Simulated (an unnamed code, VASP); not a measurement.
**Na2HF in VASP and in the unnamed code**

```
CELL_PARAMETERS angstrom
3.29742 0.00009 0.00501
0.00022 5.71168 -0.00315
0.00920 -0.00328 5.78396
ATOMIC_POSITIONS crystal
Na 0.50111 0.16608 0.25401
Na 0.00089 0.66609 0.25403
Na 0.49904 0.16721 0.74602
Na 0.99891 0.66719 0.74598
H 0.50004 0.49999 0.99996
H 0.99995 0.99997 0.99996
F 0.00014 0.33340 0.50001
F 0.49993 0.83340 0.50003
```

Change from the starting cell: cell x2, atoms moved at random (sigma 0.1 Å) and cell strained at random (1.5 %), then relaxed without symmetry.

Alike in both runs: functional PBE; k mesh 4 × 4 × 4; occupations gaussian, width 0.1 eV; no spin polarisation.

The unnamed code relaxed the structure, and its values are those at the end. VASP's run is a single point on that final structure, the one shown.

|  | VASP | unnamed code |
| --- | --- | --- |
| version | VASP 6.6.1 | unnamed code |
| potentials or method | VASP PAW PBE potentials, release 64 (Na_pv, H, F), cutoff 520 eV | scalar-relativistic, plane waves, PAW |
| valence electrons in the cell | 44 | 52 |

|  | VASP | unnamed code | unnamed code less VASP |
| --- | --- | --- | --- |
| gap on the k mesh at the Fermi level (eV) | 3.25 | 3.25 | +0.004 |
| least direct gap on the mesh (eV) | 3.55 | 3.55 | +0.004 |
| pressure (GPa) | -0.2 | -0.1 | +0.11 |
| rms of the force components (eV/Å) | 0.004 | 0.003 | -0.0016 |

VASP's potentials hold 44 valence electrons a cell and the unnamed code's 52, so a difference there can come from the potentials and not from the codes.

The k mesh is coarse, so the values compare programs but aren't converged.

How long it took:

|  | VASP | unnamed code |
| --- | --- | --- |
| wall time | not given | 49 s |
| run on | 1 core | 1 thread |
| processor | Intel Xeon Platinum 8259CL (Skylake/Cascade Lake) | Arm Neoverse V2 |
| launch command | `mpirun -np 1 vasp_std > vasp.out` | `dft run input.yaml --threads 1 --pin off --max-ram 2048MiB --backend cpu --events-out ev --progress --plain --runs-dir out` |

Each run was timed once on a host shared with other jobs, which can slow it. The unnamed code's time covers its whole relaxation, of 5 steps. The unnamed code was a development build. These times show the scale of the cost.
